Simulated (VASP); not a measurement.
The system is Co.

```
CELL_PARAMETERS angstrom
-1.41457 1.39291 1.39216
1.44298 -1.37513 1.40278
1.41127 1.37182 -1.37438
ATOMIC_POSITIONS crystal
Co 0.00000 0.00000 0.00000
```

Base run:

| Item | Value |
| --- | --- |
| Program | VASP 6.6.1 |
| Functional | PBE |
| Potentials or basis | VASP PAW PBE potentials, release 64 (Co_sv) |
| Cutoff | 690 eV |
| k mesh | 11 × 11 × 11 |
| Occupations | fermi-dirac, width 0.05 eV |
| Spin | collinear spin, ferromagnetic start |
| Starting moments | [2.5] μB |
| Fixed moment | 2.5 μB |

Its results: pressure 16.6 GPa; site moments Co +2.37 μB.

Q: The run is repeated on the same cell with these changes: fixed moment from 2.5 μB to 4 μB; moments at the start from [2.5] to [4.0]. What comes out?

A: Pressure 101.2 GPa; site moments Co +3.31 μB.

Caveats: the cell stands under pressure; the total moment is fixed, so each spin has its own Fermi level and the state may be an excited one.

Timing: of two timed runs behind this (PBE single point), the shorter took 2.3 min of wall time and the longer 5.3 min, on one MPI rank of Intel Xeon 6975P-C (Granite Rapids) or Intel Xeon Platinum 8259CL (Skylake/Cascade Lake). The hosts were shared with other jobs.
